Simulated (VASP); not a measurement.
# Lu (Pm-3m) in VASP: notebook

The runs below take Lu through relaxation of cell and atoms, single point, with r2SCAN.

Everything below comes from runs of VASP 6.6.1. Logs are shortened: lines on timing, memory, paths and dates and some standing lists are left out, and cuts for length are marked.

## (1) The cell of the first run

It takes space group Pm-3m (No. 221, cubic). The conventional cell has a = 3.190 Å, b = 3.190 Å, c = 3.190 Å, α = 90.00°, β = 90.00°, γ = 90.00°. Lu (site symmetry m-3m) has 6 Lu at 3.19 Å within 4.2 Å.

This isn't the form of Lu at room conditions, which is hcp.

## (2) Relaxation of cell and atoms, r2SCAN, target pressure 20 GPa, at which the enthalpy is minimised

Input file POSCAR:

```
Lu
1.0
    3.1900000000      0.0000000000      0.0000000000
    0.0000000000      3.1900000000      0.0000000000
    0.0000000000      0.0000000000      3.1900000000
Lu
1
Direct
    0.0000000000      0.0000000000      0.0000000000
```

Input file INCAR.step1:

```
ALGO = Normal ; EDIFF = 1E-4
ENCUT = 600 ; GGA = PE
ISMEAR = -1 ; LASPH = T
LCHARG = F ; LREAL = F
LWAVE = T ; NELM = 100
PREC = Accurate ; SIGMA = 0.1
```

Input file INCAR.step2:

```
ALGO = Normal ; EDIFF = 1E-7
EDIFFG = -0.01 ; ENCUT = 600
IBRION = 2 ; ISIF = 3
ISMEAR = -1 ; ISTART = 1
LASPH = T ; LCHARG = F
LMIXTAU = T ; LREAL = F
LWAVE = F ; METAGGA = R2SCAN
NELM = 100 ; NSW = 80
PREC = Accurate ; PSTRESS = 200.0
SIGMA = 0.1
```

Input file KPOINTS:

```
k-points
0
Gamma
  7 7 7
```

Potentials or basis: VASP PAW PBE potentials, release 64 (Lu).

On the command line:

```bash
$ cat potpaw_PBE.64/Lu/POTCAR > POTCAR
$ cp INCAR.step1 INCAR
$ mpirun -np 1 vasp_std > vasp.out
$ cp INCAR.step2 INCAR
$ mpirun -np 1 vasp_std > vasp.out
```

OUTCAR:

```text
EDIFF = 1E-7
   EDIFFG = -0.01
   ENCUT = 600
   IBRION = 2
   ISIF = 3
   ISMEAR = -1
   ISTART = 1
   LASPH = T
   LREAL = F
   METAGGA = R2SCAN
   NELM = 100
   NSW = 80
   PREC = Accurate
   PSTRESS = 200.0

 ion  position               nearest neighbor table
   1  0.000  0.000  0.000-

  LATTYP: Found a simple cubic cell.
 ALAT       =     3.1900000000

  Lattice vectors:

 A1 = (   3.1900000000,   0.0000000000,   0.0000000000)
 A2 = (   0.0000000000,   3.1900000000,   0.0000000000)
 A3 = (   0.0000000000,   0.0000000000,   3.1900000000)

Analysis of symmetry for initial positions (statically):
=====================================================================
 Subroutine PRICEL returns:
 Original cell was already a primitive cell.

 Routine SETGRP: Setting up the symmetry group for a
 simple cubic supercell.

 Subroutine GETGRP returns: Found 48 space group operations
 (whereof 48 operations were pure point group operations)
 out of a pool of 48 trial point group operations.

The static configuration has the point symmetry O_h .

Analysis of symmetry for dynamics (positions and initial velocities):
=====================================================================
 Subroutine PRICEL returns:
 Original cell was already a primitive cell.

 Routine SETGRP: Setting up the symmetry group for a
 simple cubic supercell.

 Subroutine GETGRP returns: Found 48 space group operations
 (whereof 48 operations were pure point group operations)
 out of a pool of 48 trial point group operations.

The dynamic configuration has the point symmetry O_h .

 Subroutine INISYM returns: Found 48 space group operations
 (whereof 48 operations are pure point group operations),
 and found     1 'primitive' translations

----------------------------------------------------------------------------------------

                                     Primitive cell

  volume of cell :      32.4618

  direct lattice vectors                    reciprocal lattice vectors
     3.190000000  0.000000000  0.000000000     0.313479624  0.000000000  0.000000000
     0.000000000  3.190000000  0.000000000     0.000000000  0.313479624  0.000000000
     0.000000000  0.000000000  3.190000000     0.000000000  0.000000000  0.313479624

  length of vectors
     3.190000000  3.190000000  3.190000000     0.313479624  0.313479624  0.313479624

  position of ions in fractional coordinates (direct lattice)
     0.000000000  0.000000000  0.000000000

  ion indices of the primitive-cell ions
   primitive index   ion index
                 1           1

----------------------------------------------------------------------------------------

 KPOINTS: k-points

Automatic generation of k-mesh.
 Grid dimensions read from file:
 generate k-points for:    7    7    7

 Generating k-lattice:

  Cartesian coordinates                     Fractional coordinates (reciprocal lattice)
     0.044782803  0.000000000  0.000000000     0.142857143  0.000000000  0.000000000
     0.000000000  0.044782803  0.000000000     0.000000000  0.142857143  0.000000000
     0.000000000  0.000000000  0.044782803     0.000000000  0.000000000  0.142857143

  Length of vectors
     0.044782803  0.044782803  0.044782803

  Shift w.r.t. Gamma in fractional coordinates (k-lattice)
     0.000000000  0.000000000  0.000000000

 Subroutine IBZKPT returns following result:
 ===========================================

 Found     20 irreducible k-points:

 Following reciprocal coordinates:
            Coordinates               Weight
  0.000000  0.000000  0.000000      1.000000
  0.142857  0.000000  0.000000      6.000000
  0.285714  0.000000  0.000000      6.000000
  0.428571  0.000000  0.000000      6.000000
  0.142857  0.142857  0.000000     12.000000
  0.285714  0.142857  0.000000     24.000000
[... 12 lines left out ...]
  0.428571  0.428571  0.285714     24.000000
  0.428571  0.428571  0.428571      8.000000
   k-points           NKPTS =     20   k-points in BZ     NKDIM =     20   number of bands    NBANDS=     16
   number of dos      NEDOS =    301   number of ions     NIONS =      1
   total plane-waves  NPLWV =  21952
   dimension x,y,z NGX =    28 NGY =   28 NGZ =   28
   dimension x,y,z NGXF=    56 NGYF=   56 NGZF=   56
   ions per type =               1
   NGX,Y,Z   is equivalent  to a cutoff of  14.59, 14.59, 14.59 a.u.
   NGXF,Y,Z  is equivalent  to a cutoff of  29.18, 29.18, 29.18 a.u.
 SYSTEM =  unknown system
   PREC   = accura    normal or accurate (medium, high low for compatibility)
   ISTART =      1    job   : 0-new  1-cont  2-samecut
   ICHARG =      0    charge: 1-file 2-atom 10-const
   ISPIN  =      1    spin polarized calculation?
   LNONCOLLINEAR =      F non collinear calculations
   LSORBIT =      F    spin-orbit coupling
   LASPH  =      T    aspherical Exc in radial PAW
   ENCUT  =  600.0 eV  44.10 Ry    6.64 a.u.   6.37  6.37  6.37*2*pi/ulx,y,z
   NELM   =    100;   NELMIN=  2; NELMDL=  0     # of ELM steps
   EDIFF  = 0.1E-06   stopping-criterion for ELM
   LREAL  =      F    real-space projection
   EDIFFG = -.1E-01   stopping-criterion for IOM
   NSW    =     80    number of steps for IOM
   IBRION =      2    ionic relax: 0-MD 1-quasi-New 2-CG
   NFREE  =      1    steps in history (QN), initial steepest desc. (CG)
   ISIF   =      3    stress and relaxation
   ISYM   =      2    0-nonsym 1-usesym 2-fastsym
   POTIM  = 0.5000    time-step for ionic-motion
   TEBEG  =    0.0;   TEEND  =   0.0 temperature during run
   PSTRESS=  200.0 pullay stress
   NELECT =      25.0000    total number of electrons
   NUPDOWN=      -1.0000    fix difference up-down
   EMIN   =  10.00;   EMAX   =-10.00  energy-range for DOS
   EFERMI =   0.00;   METHOD = LEGACY
   ISMEAR =    -1;   SIGMA  =   0.10  broadening in eV -4-tet -1-fermi 0-gaus
   EFERMI_NEDOS =   21; number of points for ismear=-14 and -15
   IALGO  =     38    algorithm
   IMIX   =      4    mixing-type and parameters
     AMIX     =   0.40;   BMIX     =  1.00
     AMIX_MAG =   1.60;   BMIX_MAG =  1.00
  volume/ion in A,a.u.               =      32.46       219.06
  Fermi-wavevector in a.u.,A,eV,Ry     =   1.500597  2.835718 30.637492  2.251792
  Thomas-Fermi vector in A             =   2.612077
   LORBIT       =      0    0 simple, 1 ext, 2 COOP (PROOUT), +10 PAW based schemes
   METAGGA = R2SCAN    functional components
   LHFCALC =     F    Hartree Fock is set to
   AEXX    =    0.0000 exact exchange contribution
   IVDW    =     0    specifies the selected vdW correction
   LEPSILON=     F    determine dielectric tensor
   LRPA    =     F    only Hartree local field effects (RPA)
 conjugate gradient relaxation of ions
 non-spin polarized calculation
  energy-cutoff  :      600.00
  volume of cell :       32.46
 maximum number of plane-waves:      1092
 NGX is ok and might be reduce to    28

--------------------------------------- Ionic step        1  -------------------------------------------

 number of electron      25.0000003 magnetization

 Free energy of the ion-electron system (eV)
  ---------------------------------------------------
  ext. energy  EPLUGINS =         0.00000000
  ---------------------------------------------------
  free energy    TOTEN  =       -37.16630651 eV

  energy without entropy =      -37.12182149  energy(sigma->0) =      -37.14406400

 E-fermi :   1.7809     XC(G=0): -11.0135

 val. band max:        1.7445572070   @ k =   0.1429   0.0000   0.0000
 cond. band min:       1.7966933142   @ k =   0.1429   0.1429   0.0000
 fundamental gap:      0.0521361073
 Fermi energy:         1.7808789634

 k-point     1 :       0.0000    0.0000    0.0000
  band No.  band energies     occupation
      1     -56.7454      2.00000
      2     -26.4890      2.00000
      3     -26.4890      2.00000
      4     -26.4890      2.00000
      5      -4.2171      2.00000
      6      -3.9489      2.00000
[... 8 lines left out ...]
     15       8.1392      0.00000
     16       8.1392      0.00000

 k-point     2 :       0.1429    0.0000    0.0000
  band No.  band energies     occupation
      1     -56.7399      2.00000
      2     -26.5976      2.00000
      3     -26.4797      2.00000
      4     -26.4797      2.00000
      5      -3.9560      2.00000
      6      -3.9438      2.00000
[... 8 lines left out ...]
     15       7.3328      0.00000
     16       7.3328      0.00000
[... 575 lines left out ...]
 VOLUME and BASIS-vectors are now :
 -----------------------------------------------------------------------------
  energy-cutoff  :      600.00
  volume of cell :       22.45
      direct lattice vectors                 reciprocal lattice vectors
     2.820830684 -0.000000000  0.000000000     0.354505503  0.000000000  0.000000000
    -0.000000000  2.820830684  0.000000000     0.000000000  0.354505503  0.000000000
    -0.000000000 -0.000000000  2.820830684    -0.000000000 -0.000000000  0.354505503

 POSITION                                       TOTAL-FORCE (eV/Angst)
 -----------------------------------------------------------------------------------
      0.00000      0.00000      0.00000         0.000000      0.000000      0.000000
 -----------------------------------------------------------------------------------
    total drift:                               -0.000000     -0.000000     -0.000000

  FREE ENERGIE OF THE ION-ELECTRON SYSTEM (eV)
  ---------------------------------------------------
  free  energy   TOTEN  =       -36.6592822829 eV

  energy  without entropy=      -36.6015639134  energy(sigma->0) =      -36.63042310

  enthalpy is  TOTEN    =       -33.8573962244 eV   P V=        2.8018860585

--------------------------------------- Ionic step        8  -------------------------------------------

 number of electron      25.0000002 magnetization

 Free energy of the ion-electron system (eV)
  ---------------------------------------------------
  ext. energy  EPLUGINS =         0.00000000
  ---------------------------------------------------
  free energy    TOTEN  =       -36.65514570 eV

  energy without entropy =      -36.59747802  energy(sigma->0) =      -36.62631186

 E-fermi :   3.4430     XC(G=0): -13.0209

 val. band max:        3.4386016186   @ k =   0.1429   0.1429   0.0000
 cond. band min:       3.4582812926   @ k =   0.4286   0.4286   0.2857
 fundamental gap:      0.0196796739
 Fermi energy:         3.4430246428

 k-point     1 :       0.0000    0.0000    0.0000
  band No.  band energies     occupation
      1     -54.6686      2.00000
      2     -23.9884      2.00000
      3     -23.9884      2.00000
      4     -23.9884      2.00000
      5      -3.3880      2.00000
      6      -1.9669      2.00000
[... 8 lines left out ...]
     15      12.2199      0.00000
     16      12.2199      0.00000

 k-point     2 :       0.1429    0.0000    0.0000
  band No.  band energies     occupation
      1     -54.6439      2.00000
      2     -24.3269      2.00000
      3     -23.9594      2.00000
      4     -23.9594      2.00000
      5      -2.7576      2.00000
      6      -1.9880      2.00000
[... 8 lines left out ...]
     15      10.8971      0.00000
     16      10.8971      0.00000
[... 353 lines left out ...]
 VOLUME and BASIS-vectors are now :
 -----------------------------------------------------------------------------
  energy-cutoff  :      600.00
  volume of cell :       22.41
      direct lattice vectors                 reciprocal lattice vectors
     2.819447161 -0.000000000  0.000000000     0.354679461  0.000000000  0.000000000
    -0.000000000  2.819447161  0.000000000     0.000000000  0.354679461  0.000000000
    -0.000000000 -0.000000000  2.819447161    -0.000000000 -0.000000000  0.354679461

 POSITION                                       TOTAL-FORCE (eV/Angst)
 -----------------------------------------------------------------------------------
      0.00000      0.00000      0.00000         0.000000      0.000000      0.000000
 -----------------------------------------------------------------------------------
    total drift:                               -0.000000     -0.000000     -0.000000

  FREE ENERGIE OF THE ION-ELECTRON SYSTEM (eV)
  ---------------------------------------------------
  free  energy   TOTEN  =       -36.6551456999 eV

  energy  without entropy=      -36.5974780230  energy(sigma->0) =      -36.62631186

  enthalpy is  TOTEN    =       -33.8573803107 eV   P V=        2.7977653892

 reached required accuracy - stopping structural energy minimisation
```

It took 5.8 min on 1 thread of Intel Xeon 8481C, shared host; peak memory 0.2 GiB.

Results:

| Item | Value |
| --- | --- |
| Free energy | -36.6551 eV |
| Relaxed volume | 22.41 Å³/atom |
| Relaxed cell | a = 2.819 Å, b = 2.819 Å, c = 2.819 Å, α = 90.00°, β = 90.00°, γ = 90.00° |
| Space group after relaxing (to 0.1 Å) | Pm-3m (No. 221) |
| Energy change on relaxing (the run minimises the enthalpy) | +511.2 meV/atom |
| Ionic steps | 8 |
| Pressure after relaxing | 20.0 GPa |
| Band gap on the k mesh | zero (an odd number of electrons rules out a gap without spin polarisation) |

The path:
| step | energy change (eV) | largest force (eV/Å) | pressure (GPa) | volume (Å³) |
| --- | --- | --- | --- | --- |
| 1 | 0.0000 | 0.0000 | 0.07 | 32.46 |
| 2 | 1.7306 | 0.0000 | 58.47 | 16.94 |
| 3 | 0.4555 | 0.0000 | 18.29 | 22.88 |
| 4 | 0.4993 | 0.0000 | 19.64 | 22.51 |
| 5 | 0.5212 | 0.0000 | 20.33 | 22.33 |
| 6 | 0.5042 | 0.0000 | 19.80 | 22.47 |
| 7 | 0.5070 | 0.0000 | 19.87 | 22.45 |
| 8 | 0.5112 | 0.0000 | 19.98 | 22.41 |

Final structure:
```xyz
1
Lattice="2.8194 0.0000 0.0000 0.0000 2.8194 0.0000 0.0000 0.0000 2.8194" Properties=species:S:1:pos:R:3 pbc="T T T"
Lu    0.0000    0.0000    0.0000
```

Caveat: the cell is relaxed towards a set pressure, so the run minimises the enthalpy, not the energy; the volume moved by over 15 % at a fixed basis, so the end points are rough; the PAW data sets were made with another functional, which shifts forces and pressure a little; spin-orbit coupling is left out, which moves the levels of the heavy elements.

## (3) Single point, r2SCAN

This run uses another cell than the first one, of 18.56 Å³/atom.

Input file POSCAR:

```
Lu
1.0
    2.6476690040      0.0000000000      0.0000000000
    0.0000000000      2.6476690040      0.0000000000
    0.0000000000      0.0000000000      2.6476690040
Lu
1
Direct
    0.0000000000      0.0000000000      0.0000000000
```

Input file INCAR.step1:

```
SYSTEM = Lu
ALGO = Normal
EDIFF = 1E-4
ENCUT = 520
GGA = PE
ISMEAR = -1
LASPH = .TRUE.
LCHARG = .FALSE.
LREAL = .FALSE.
LWAVE = .TRUE.
NBANDS = 18
NELM = 80
PREC = Accurate
SIGMA = 0.1
```

Input file INCAR.step2:

```
SYSTEM = Lu
ALGO = Normal
EDIFF = 1E-6
ENCUT = 520
ISIF = 2
ISMEAR = -1
ISTART = 1
LASPH = .TRUE.
LCHARG = .FALSE.
LMIXTAU = .TRUE.
LREAL = .FALSE.
LWAVE = .FALSE.
METAGGA = R2SCAN
NBANDS = 18
NELM = 80
PREC = Accurate
SIGMA = 0.1
```

Input file KPOINTS:

```
k-points
0
G
  7 7 7
  0 0 0
```

Potentials or basis: VASP PAW PBE potentials, release 64 (Lu).

On the command line:

```bash
$ cat potpaw_PBE.64/Lu/POTCAR > POTCAR
$ cp INCAR.step1 INCAR
$ mpirun -np 1 vasp_std > vasp.out
$ cp INCAR.step2 INCAR
$ mpirun -np 1 vasp_std > vasp.out
```

It took 29 s on 1 thread of Intel Xeon 8481C, shared host; peak memory 0.14 GiB.

The run converged. Its results:

| Property | Result |
| --- | --- |
| Free energy | -35.9331 eV |
| Pressure | 41.7 GPa |
| Band gap on the k mesh | zero (an odd number of electrons rules out a gap without spin polarisation) |

Levels at points of the mesh, in eV from the Fermi level:
| k point | band 10 | band 11 | band 12 | band 13 | band 14 | band 15 | band 16 | band 17 |
| --- | --- | --- | --- | --- | --- | --- | --- | --- |
| (0.00, 0.00, 0.00) | -5.21 | -5.21 | -5.12 | -1.55 | -1.55 | 10.41 | 10.41 | 10.41 |

Caveat: the cell stands under pressure; the PAW data sets were made with another functional, which shifts forces and pressure a little; spin-orbit coupling is left out, which moves the levels of the heavy elements.

[end of part 1 of 2]

The gap in the log of VASP goes by the Fermi energy; the results here count the filled bands.